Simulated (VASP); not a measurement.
Input of a VASP 6.6.1 run:

Contents of INCAR:

```
SYSTEM = MgRe
ALGO = Normal
EDIFF = 1E-6
ENCUT = 600
GGA = PE
GGA_COMPAT = .FALSE.
ISIF = 2
ISMEAR = 0
LASPH = .TRUE.
LCHARG = .TRUE.
LELF = .TRUE.
LREAL = .FALSE.
LVHAR = .TRUE.
LWAVE = .FALSE.
NBANDS = 12
NELM = 120
PREC = Accurate
SIGMA = 0.2
```

File KPOINTS:

```
k-points
0
G
  6 6 6
  0 0 0
```

Contents of POSCAR:

```
MgRe
1.0
    0.0000000000      2.9843467343      2.9843467343
    2.9843467343      0.0000000000      2.9843467343
    2.9843467343      2.9843467343      0.0000000000
Mg Re
1 1
Direct
    0.0000000000      0.0000000000      0.0000000000
    0.2500000000      0.2500000000      0.2500000000
```

Potentials or basis: VASP PAW PBE potentials, release 64 (Mg, Re).

Run with:

```bash
$ cat potpaw_PBE.64/Mg/POTCAR potpaw_PBE.64/Re/POTCAR > POTCAR
$ mpirun -np 1 vasp_std > vasp.out
```

Estimate the pressure.

0.4 GPa.

Estimate the band gap on the k mesh.

zero (an odd number of electrons rules out a gap without spin polarisation).

Caveat: spin-orbit coupling is left out, which moves the levels of the heavy elements.

Time and hardware: the PBE single point behind this (2 atoms in its input) needed 15 s of wall time on one MPI rank of Intel Xeon 8481C. The host was shared with other jobs.
